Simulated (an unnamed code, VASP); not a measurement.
NaI in VASP and in the unnamed code

```
CELL_PARAMETERS angstrom
0.00000 3.29449 3.29449
3.29449 0.00000 3.29449
3.29449 3.29449 0.00000
ATOMIC_POSITIONS crystal
Na 0.00000 0.00000 0.00000
I 0.50000 0.50000 0.50000
```

Alike in both runs: task single point; functional PBE; k mesh 6 × 6 × 6; occupations gaussian, width 0.1 eV; no spin polarisation.

|  | VASP | unnamed code |
| --- | --- | --- |
| version | VASP 6.6.1 | unnamed code |
| potentials or method | VASP PAW PBE potentials, release 64 (Na_pv, I), cutoff 500 eV | scalar-relativistic, plane waves, PAW |
| valence electrons in the cell | 14 | 26 |

```csv
,VASP,unnamed code,unnamed code less VASP
gap on the k mesh at the Fermi level (eV),3.50,3.51,+0.003
least direct gap on the mesh (eV),3.50,3.51,+0.003
pressure (GPa),-0.4,-0.4,0.00
```

The functional is the same, so the differences come from potentials, cutoffs and numerics. VASP's potentials hold 14 valence electrons a cell and the unnamed code's 26, so a difference there can come from the potentials and not from the codes.

Neither program's run includes spin-orbit coupling.

Run times:

- unnamed code: 1.4 s of wall time on 1 thread of an Arm Neoverse V2, started by `dft run input.yaml --threads 1 --pin off --max-ram 2560MiB --backend cpu --events-out ev --progress --plain --runs-dir out`.

Each run was timed once on a shared host, so it is rough. A time includes anything else that the run computed. The unnamed code was a development build. These times show the scale of the cost.
